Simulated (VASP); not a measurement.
# MoSe3 (Pmm2) in VASP: single point with PBE

Aim: the single point of MoSe3 with PBE.

All numbers are computed with VASP 6.6.1; they aren't measurements. Logs are shortened: lines on timing, memory, paths and dates and some standing lists are left out, and cuts for length are marked.

### 1 The cell of the first run

Symmetry: Pmm2, No. 25, orthorhombic system. The conventional cell has a = 3.717 Å, b = 3.930 Å, c = 6.365 Å, α = 90.00°, β = 90.00°, γ = 90.00°. Mo (site symmetry mm2) has 8 Se at 2.54 to 2.98 Å within 3.3 Å. Within 4.0 Å of Se (site symmetry mm2) lie 4 Mo at 2.98 Å and 12 Se at 3.41 to 3.97 Å. Within 3.5 Å of Se (site symmetry mm2) lie 2 Mo at 2.54 Å and 6 Se at 2.71 to 3.41 Å. Se (site symmetry mm2) has 2 Mo at 2.54 Å and 4 Se at 2.71 Å within 3.3 Å.

The cell was built from a structure type or drawn by symmetry, and may not be a known phase.

### 2 Single point, PBE, collinear spin

Contents of INCAR:

```
  PREC = Accurate
  ENCUT = 500
  EDIFF = 1E-6
  ISMEAR = 0
  SIGMA = 0.15
  LREAL = F
  LASPH = T
  NELM = 200
  ALGO = Normal
  ISIF = 2
  LWAVE = F
  LCHARG = T
  ISPIN = 2
  MAGMOM = 1 0 0 0
  LORBIT = 11
  LMAXMIX = 4
  GGA = PE
  LELF = T
  LVHAR = T
  NBANDS = 28
  GGA_COMPAT = F
```

Contents of KPOINTS:

```
regular mesh
0
Gamma
  4 3 3
```

Contents of POSCAR:

```
MoSe3
1.0
    3.7173523709      0.0000000000      0.0000000000
    0.0000000000      3.9303055066      0.0000000000
    0.0000000000      0.0000000000      6.3650021716
Mo Se
1 3
Direct
    0.0000000000      0.5000000000      0.2486412415
    0.5000000000      0.0000000000      0.4449883785
    0.0000000000      0.0000000000     -0.0043356967
    0.5000000000      0.5000000000      0.9773711366
```

Potentials or basis: VASP PAW PBE potentials, release 64 (Mo_sv, Se).

Started as:

```sh
> cat potpaw_PBE.64/Mo_sv/POTCAR potpaw_PBE.64/Se/POTCAR > POTCAR
> mpirun -np 1 vasp_std > vasp.out
```

OUTCAR:

```text
PREC = Accurate
   ENCUT = 500
   EDIFF = 1E-6
   ISMEAR = 0
   LREAL = F
   LASPH = T
   NELM = 200
   ISIF = 2
   ISPIN = 2
   LORBIT = 11
   GGA = PE

 ion  position               nearest neighbor table
   1  0.000  0.500  0.249-   4 2.54   4 2.54   3 2.54   3 2.54   2 2.98   2 2.98   2 2.98   2 2.98

   2  0.500  0.000  0.445-   1 2.98   1 2.98   1 2.98   1 2.98
   3  0.000  0.000  0.996-   1 2.54   1 2.54   4 2.71   4 2.71   4 2.71   4 2.71
   4  0.500  0.500  0.977-   1 2.54   1 2.54   3 2.71   3 2.71   3 2.71   3 2.71

  LATTYP: Found a simple orthorhombic cell.
 ALAT       =     3.7173523709
 B/A-ratio  =     1.0572862388
 C/A-ratio  =     1.7122407392

  Lattice vectors:

 A1 = (   3.7173523709,   0.0000000000,   0.0000000000)
 A2 = (   0.0000000000,   3.9303055066,   0.0000000000)
 A3 = (   0.0000000000,   0.0000000000,   6.3650021716)

Analysis of symmetry for initial positions (statically):
=====================================================================
 Subroutine PRICEL returns:
 Original cell was already a primitive cell.

 Routine SETGRP: Setting up the symmetry group for a
 simple orthorhombic supercell.

 Subroutine GETGRP returns: Found  4 space group operations
 (whereof  4 operations were pure point group operations)
 out of a pool of  8 trial point group operations.

The static configuration has the point symmetry C_2v.

Analysis of symmetry for dynamics (positions and initial velocities):
=====================================================================
 Subroutine PRICEL returns:
 Original cell was already a primitive cell.

 Routine SETGRP: Setting up the symmetry group for a
 simple orthorhombic supercell.

 Subroutine GETGRP returns: Found  4 space group operations
 (whereof  4 operations were pure point group operations)
 out of a pool of  8 trial point group operations.

The dynamic configuration has the point symmetry C_2v.

Analysis of structural, dynamic, and magnetic symmetry:
=====================================================================
 Subroutine PRICEL returns:
 Original cell was already a primitive cell.

 Routine SETGRP: Setting up the symmetry group for a
 simple orthorhombic supercell.

 Subroutine GETGRP returns: Found  4 space group operations
 (whereof  4 operations were pure point group operations)
 out of a pool of  8 trial point group operations.

The overall configuration has the point symmetry C_2v.

 Subroutine INISYM returns: Found  4 space group operations
 (whereof  4 operations are pure point group operations),
 and found     1 'primitive' translations

----------------------------------------------------------------------------------------

                                     Primitive cell

  volume of cell :      92.9948

  direct lattice vectors                    reciprocal lattice vectors
     3.717352371  0.000000000  0.000000000     0.269008665  0.000000000  0.000000000
     0.000000000  3.930305507  0.000000000     0.000000000  0.254433147  0.000000000
     0.000000000  0.000000000  6.365002172     0.000000000  0.000000000  0.157109137

  length of vectors
     3.717352371  3.930305507  6.365002172     0.269008665  0.254433147  0.157109137

  position of ions in fractional coordinates (direct lattice)
     0.000000000  0.500000000  0.248641242
     0.500000000  0.000000000  0.444988378
     0.000000000  0.000000000  0.995664303
     0.500000000  0.500000000  0.977371137

  ion indices of the primitive-cell ions
   primitive index   ion index
                 1           1
                 2           2
                 3           3
                 4           4

----------------------------------------------------------------------------------------

 KPOINTS: regular mesh

Automatic generation of k-mesh.
 Grid dimensions read from file:
 generate k-points for:    4    3    3

 Generating k-lattice:

  Cartesian coordinates                     Fractional coordinates (reciprocal lattice)
     0.067252166  0.000000000  0.000000000     0.250000000  0.000000000  0.000000000
     0.000000000  0.084811049  0.000000000     0.000000000  0.333333333  0.000000000
     0.000000000  0.000000000  0.052369712     0.000000000  0.000000000  0.333333333

  Length of vectors
     0.067252166  0.084811049  0.052369712

  Shift w.r.t. Gamma in fractional coordinates (k-lattice)
     0.000000000  0.000000000  0.000000000

 Subroutine IBZKPT returns following result:
 ===========================================

 Found     12 irreducible k-points:

 Following reciprocal coordinates:
            Coordinates               Weight
  0.000000  0.000000  0.000000      1.000000
  0.250000  0.000000  0.000000      2.000000
  0.500000  0.000000  0.000000      1.000000
  0.000000  0.333333  0.000000      2.000000
  0.250000  0.333333  0.000000      4.000000
  0.500000  0.333333  0.000000      2.000000
  0.000000  0.000000  0.333333      2.000000
  0.250000  0.000000  0.333333      4.000000
  0.500000  0.000000  0.333333      2.000000
  0.000000  0.333333  0.333333      4.000000
  0.250000  0.333333  0.333333      8.000000
  0.500000  0.333333  0.333333      4.000000
   k-points           NKPTS =     12   k-points in BZ     NKDIM =     12   number of bands    NBANDS=     28
   number of dos      NEDOS =    301   number of ions     NIONS =      4
   total plane-waves  NPLWV =  40320
   dimension x,y,z NGX =    28 NGY =   30 NGZ =   48
   dimension x,y,z NGXF=    56 NGYF=   60 NGZF=   96
   ions per type =               1   3
   NGX,Y,Z   is equivalent  to a cutoff of  12.52, 12.69, 12.54 a.u.
   NGXF,Y,Z  is equivalent  to a cutoff of  25.04, 25.38, 25.07 a.u.
 SYSTEM =  unknown system
   PREC   = accura    normal or accurate (medium, high low for compatibility)
   ISTART =      0    job   : 0-new  1-cont  2-samecut
   ICHARG =      2    charge: 1-file 2-atom 10-const
   ISPIN  =      2    spin polarized calculation?
   LNONCOLLINEAR =      F non collinear calculations
   LSORBIT =      F    spin-orbit coupling
   LASPH  =      T    aspherical Exc in radial PAW
   ENCUT  =  500.0 eV  36.75 Ry    6.06 a.u.   6.78  7.17 11.60*2*pi/ulx,y,z
   NELM   =    200;   NELMIN=  2; NELMDL= -5     # of ELM steps
   EDIFF  = 0.1E-05   stopping-criterion for ELM
   LREAL  =      F    real-space projection
[... 7 lines left out ...]
   TEBEG  =    0.0;   TEEND  =   0.0 temperature during run
   PSTRESS=    0.0 pullay stress
   NELECT =      32.0000    total number of electrons
   NUPDOWN=      -1.0000    fix difference up-down
   EMIN   =  10.00;   EMAX   =-10.00  energy-range for DOS
   EFERMI =   0.00;   METHOD = LEGACY
   ISMEAR =     0;   SIGMA  =   0.15  broadening in eV -4-tet -1-fermi 0-gaus
   EFERMI_NEDOS =   21; number of points for ismear=-14 and -15
   IALGO  =     38    algorithm
   IMIX   =      4    mixing-type and parameters
     AMIX     =   0.40;   BMIX     =  1.00
     AMIX_MAG =   1.60;   BMIX_MAG =  1.00
  volume/ion in A,a.u.               =      23.25       156.89
  Fermi-wavevector in a.u.,A,eV,Ry     =   1.147199  2.167891 17.906148  1.316065
  Thomas-Fermi vector in A             =   2.283880
   LORBIT       =     11    0 simple, 1 ext, 2 COOP (PROOUT), +10 PAW based schemes
   GGA     = PE    functional components
   LHFCALC =     F    Hartree Fock is set to
   AEXX    =    0.0000 exact exchange contribution
   IVDW    =     0    specifies the selected vdW correction
   LEPSILON=     F    determine dielectric tensor
   LRPA    =     F    only Hartree local field effects (RPA)
 spin polarized calculation
 Gauss-broadening in eV      SIGMA  =   0.15
  energy-cutoff  :      500.00
  volume of cell :       92.99
 maximum number of plane-waves:      2380
 NGX is ok and might be reduce to    28
   NGX = 13   NGY = 15   NGZ = 23

 number of electron      32.0000002 magnetization       0.9859245

 Free energy of the ion-electron system (eV)
  ---------------------------------------------------
  ext. energy  EPLUGINS =         0.00000000
  ---------------------------------------------------
  free energy    TOTEN  =       -20.73788857 eV

  energy without entropy =      -20.71414972  energy(sigma->0) =      -20.72601915

 E-fermi :   5.1273     XC(G=0):  -9.8187

 val. band max:        5.1004918981   @ k =   0.2500   0.0000   0.3333
 cond. band min:       5.1433721596   @ k =   0.2500   0.3333   0.0000
 fundamental gap:      0.0428802615
 Fermi energy:         5.1272612172

 spin component 1

 k-point     1 :       0.0000    0.0000    0.0000
  band No.  band energies     occupation
      1     -56.6885      1.00000
      2     -30.8459      1.00000
      3     -30.8075      1.00000
      4     -30.7721      1.00000
      5     -11.0855      1.00000
      6      -7.6560      1.00000
[... 20 lines left out ...]
     27      13.1286      0.00000
[... 318 lines left out ...]
      5      -8.6757      1.00000
      6      -8.6017      1.00000
[... 20 lines left out ...]
     27      15.7783      0.00000
     28      16.3378      0.00000
 Fermi energy:         5.1272612172

 spin component 2

 k-point     1 :       0.0000    0.0000    0.0000
  band No.  band energies     occupation
      1     -56.1279      1.00000
      2     -30.2721      1.00000
      3     -30.2026      1.00000
      4     -30.1025      1.00000
      5     -11.0912      1.00000
      6      -7.6069      1.00000
[... 20 lines left out ...]
     27      13.2369      0.00000
[... 319 lines left out ...]
      6      -8.6253      1.00000
[... 20 lines left out ...]
     27      15.8817      0.00000
     28      16.5057      0.00000

------------------------ aborting loop because EDIFF is reached ----------------------------------------

  FORCE on cell =-STRESS in cart. coord.  units (eV):
  Direction    XX          YY          ZZ          XY          YZ          ZX
  --------------------------------------------------------------------------------------
  -------------------------------------------------------------------------------------
  Total        1.0826119      0.1757844      0.7825919      0.0000000      0.0000000      0.0000000
  in kB       18.6519736      3.0285335     13.4830257      0.0000000      0.0000000      0.0000000
  external PRESSURE =      11.7211776 kB  Pullay stress =       0.0000000 kB

 VOLUME and BASIS-vectors are now :
 -----------------------------------------------------------------------------
  energy-cutoff  :      500.00
  volume of cell :       92.99
      direct lattice vectors                 reciprocal lattice vectors
     3.717352371  0.000000000  0.000000000     0.269008665  0.000000000  0.000000000
     0.000000000  3.930305507  0.000000000     0.000000000  0.254433147  0.000000000
     0.000000000  0.000000000  6.365002172     0.000000000  0.000000000  0.157109137

 POSITION                                       TOTAL-FORCE (eV/Angst)
 -----------------------------------------------------------------------------------
      0.00000      1.96515      1.58260         0.000000      0.000000      0.362614
      1.85868      0.00000      2.83235         0.000000      0.000000     -0.173531
      0.00000      0.00000      6.33741         0.000000      0.000000     -0.215572
      1.85868      1.96515      6.22097         0.000000      0.000000      0.026488
 -----------------------------------------------------------------------------------
    total drift:                                0.000000      0.000000      0.000006

  FREE ENERGIE OF THE ION-ELECTRON SYSTEM (eV)
  ---------------------------------------------------
  free  energy   TOTEN  =       -20.7378885743 eV

  energy  without entropy=      -20.7141497245  energy(sigma->0) =      -20.72601915

 total charge

# of ion       s       p       d       tot
------------------------------------------
    1        2.231   6.110   3.902  12.242
    2        1.473   2.233   0.020   3.726
    3        1.514   2.225   0.091   3.830
    4        1.514   2.224   0.088   3.826
--------------------------------------------------
tot          6.732  12.791   4.101  23.625

 magnetization (x)

# of ion       s       p       d       tot
------------------------------------------
    1        0.013   0.009   0.836   0.859
    2        0.003   0.030   0.003   0.036
    3       -0.002  -0.033   0.003  -0.032
    4       -0.002  -0.024   0.004  -0.022
--------------------------------------------------
tot          0.013  -0.018   0.846   0.841
```

Run time: 38 s. Hardware: 1 thread of AMD EPYC 9R45 (Zen 5), shared host; peak memory 0.21 GiB.

Results:

```
Free energy                                           : -20.7379 eV
Pressure                                              : 1.2 GPa
Largest force                                         : 0.363 eV/Å
Net moment                                            : 0.99 μB per cell
Site moments                                          : Mo +0.86; Se +0.04, -0.03, -0.02 μB
Valence electrons inside the program's atomic spheres : Mo 12.24; Se 3.73, 3.83 (each value once)
```

Forces in eV/Å, atoms in the order of the input:
```
Mo   0.000  0.000  0.363
Se   0.000  0.000 -0.174
Se   0.000  0.000 -0.216
Se   0.000  0.000  0.026
```

Stress tensor (GPa, compression positive):
```
1.87 0.00 0.00
0.00 0.30 0.00
0.00 0.00 1.35
```

Caveat: the k points lie up to 0.53 Å⁻¹ apart; this functional lacks dispersion, which binds the layers, so the pressure and a relaxed spacing across them are unreliable.
